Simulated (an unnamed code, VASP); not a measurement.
## MgSe in VASP and in the unnamed code

INCAR

```
SYSTEM = MgSe
PREC = Accurate
ENCUT = 600
EDIFF = 1E-6
ISMEAR = 0
SIGMA = 0.01
LREAL = .FALSE.
LASPH = .TRUE.
NELM = 200
ALGO = Normal
ISIF = 2
LWAVE = .FALSE.
LCHARG = .FALSE.
MAGMOM = 0 0 0 0 0 0
LORBIT = 11
LSORBIT = .TRUE.
GGA_COMPAT = .FALSE.
LORBMOM = .TRUE.
GGA = PS
NBANDS = 20
```

File KPOINTS:

```
Automatic mesh
0
G
  6 6 6
  0 0 0
```

The input POSCAR:

```
MgSe
1.0
    0.0000000000      2.9388459886      2.9388459886
    2.9388459886      0.0000000000      2.9388459886
    2.9388459886      2.9388459886      0.0000000000
Mg Se
1 1
Direct
    0.0000000000      0.0000000000      0.0000000000
    0.2500000000      0.2500000000      0.2500000000
```

Input for the unnamed code:

```yaml
crystal:
  lattice:
    - [0.0, 2.9388459886, 2.9388459886]
    - [2.9388459886, 0.0, 2.9388459886]
    - [2.9388459886, 2.9388459886, 0.0]
  atoms:
    - { symbol: Mg, position: [0.0, 0.0, 0.0] }
    - { symbol: Se, position: [0.25, 0.25, 0.25] }
basis:
  ecutwfc: 420
kpoints:
  mp_grid: { grid: [6, 6, 6] }
  band_path:
    path:
      - [0.0, 0.0, 0.0]
      - [0.0, 0.0, 0.0]
      - [0.0, 0.0, 0.0]
      - [0.0, 0.0, 0.0]
      - [0.0, 0.0, 0.0]
      - [0.0, 0.0, 0.0]
      - [0.0, 0.0, 0.0]
      - [0.0, 0.0, 0.0]
      - [0.0, 0.0, 0.0]
      - [0.0, 0.0, 0.0]
      - [0.0, 0.0, 0.0]
      - [0.0, 0.0, 0.0]
      - [0.0, 0.0, 0.0]
      - [0.0, 0.0, 0.0]
      - [0.0, 0.0, 0.0]
      - [0.0, 0.0, 0.0]
      - [0.0, 0.0, 0.0]
      - [0.0, 0.0, 0.0]
      - [0.0, 0.0, 0.0]
      - [0.0, 0.0, 0.0]
      - [0.0, 0.0, 0.0]
      - [0.0, 0.0, 0.0]
      - [0.0, 0.0, 0.0]
      - [0.0, 0.0, 0.0]
      - [0.0, 0.0, 0.0]
      - [0.0, 0.0, 0.0]
      - [0.3, 0.3, 0.0]
      - [0.3166666667, 0.3166666667, 0.0]
      - [0.3333333333, 0.3333333333, 0.0]
      - [0.35, 0.35, 0.0]
      - [0.3666666667, 0.3666666667, 0.0]
      - [0.3833333333, 0.3833333333, 0.0]
      - [0.4, 0.4, 0.0]
      - [0.4166666667, 0.4166666667, 0.0]
      - [0.4333333333, 0.4333333333, 0.0]
      - [0.45, 0.45, 0.0]
      - [0.4666666667, 0.4666666667, 0.0]
      - [0.4833333333, 0.4833333333, 0.0]
      - [0.5, 0.5, 0.0]
      - [0.5, 0.5, 0.5]
      - [0.5, 0.5, 0.5]
      - [0.5, 0.5, 0.5]
      - [0.5, 0.5, 0.5]
      - [0.5, 0.5, 0.5]
      - [0.5, 0.5, 0.5]
      - [0.5, 0.5, 0.5]
      - [0.5, 0.5, 0.5]
      - [0.5, 0.5, 0.5]
      - [0.5, 0.5, 0.5]
      - [0.5, 0.5, 0.5]
      - [0.5, 0.5, 0.5]
      - [0.5, 0.5, 0.5]
    npoints: 1
hamiltonian:
  xc: pbesol
  pseudopotentials: { kind: paw_fr, paw: { folder: soft_1 } }
scf:
  occupations: { method: fixed }
  n_extra_bands: 10
output:
  eigenvalues: true
magnetization:
  noncollinear: true
  spin_orbit: true
```

Alike in both runs: task single point; functional PBEsol; k mesh 6 × 6 × 6; non-collinear spin, spin-orbit coupling.

|  | VASP | unnamed code |
| --- | --- | --- |
| version | VASP 6.6.1 | unnamed code |
| potentials or method | VASP PAW PBE potentials, release 64 (Mg, Se), cutoff 600 eV | plane waves, PAW |
| occupations | gaussian, width 0.01 eV | fixed |
| valence electrons in the cell | 8 | 26 |

|  | VASP | unnamed code | unnamed code less VASP |
| --- | --- | --- | --- |
| net moment per atom (μB) | 0.00 | 0.00 | 0.000 |

VASP's potentials were made for PBE, not for PBEsol, and the unnamed code warns of the same on its side. VASP's potentials hold 8 valence electrons a cell and the unnamed code's 26, so a difference there can come from the potentials and not from the codes.

Run times:

- unnamed code: 4.1 s of wall time on 4 threads of an Intel Xeon Platinum 8488C (Sapphire Rapids), started by `dft run input.yaml --threads 4 --pin off --max-ram 10240MiB --backend cpu --events-out ev --progress --plain --runs-dir out`.

Each run was timed once on a shared host, so it is rough. A time includes anything else that the run computed. The unnamed code was a development build. These times show the scale of the cost.
